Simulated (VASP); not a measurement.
A run of VASP 6.6.1 is set up as follows.

The input INCAR:

```
PREC = Accurate ; ENCUT = 600
EDIFF = 1E-6 ; ISMEAR = 0
SIGMA = 0.1 ; LREAL = False
LASPH = True ; NELM = 120
ALGO = Normal ; ISIF = 2
LWAVE = False ; LCHARG = True
GGA = PE ; LELF = True
LVHAR = True ; NBANDS = 13
GGA_COMPAT = False
```

File KPOINTS:

```
Automatic mesh
0
Gamma
  6 6 6
```

POSCAR

```
Be3C
1.0
    0.0000000000      2.4911407875      2.4911407875
    2.4911407875      0.0000000000      2.4911407875
    2.4911407875      2.4911407875      0.0000000000
Be C
3 1
Direct
    0.5000000000      0.5000000000      0.5000000000
    0.2500000000      0.2500000000      0.2500000000
    0.7500000000      0.7500000000      0.7500000000
    0.0000000000      0.0000000000      0.0000000000
```

Potentials or basis: VASP PAW PBE potentials, release 64 (Be, C).

Launch:

```sh
$ cat potpaw_PBE.64/Be/POTCAR potpaw_PBE.64/C/POTCAR > POTCAR
$ mpirun -np 1 vasp_std > vasp.out
```

Predict the pressure.

-0.1 GPa.

What does it give for the band gap on the k mesh?

Zero (bands 5 and 6 overlap by 0.81 eV).

Caveat: the k points lie up to 0.36 Å⁻¹ apart, too coarse for converged energies and pressures of a metal.

Run time: the PBE single point behind this (4 atoms in its input) took 6.8 s of wall time on one MPI rank of Intel Xeon 8481C. The host was shared with other jobs, which can slow a run.
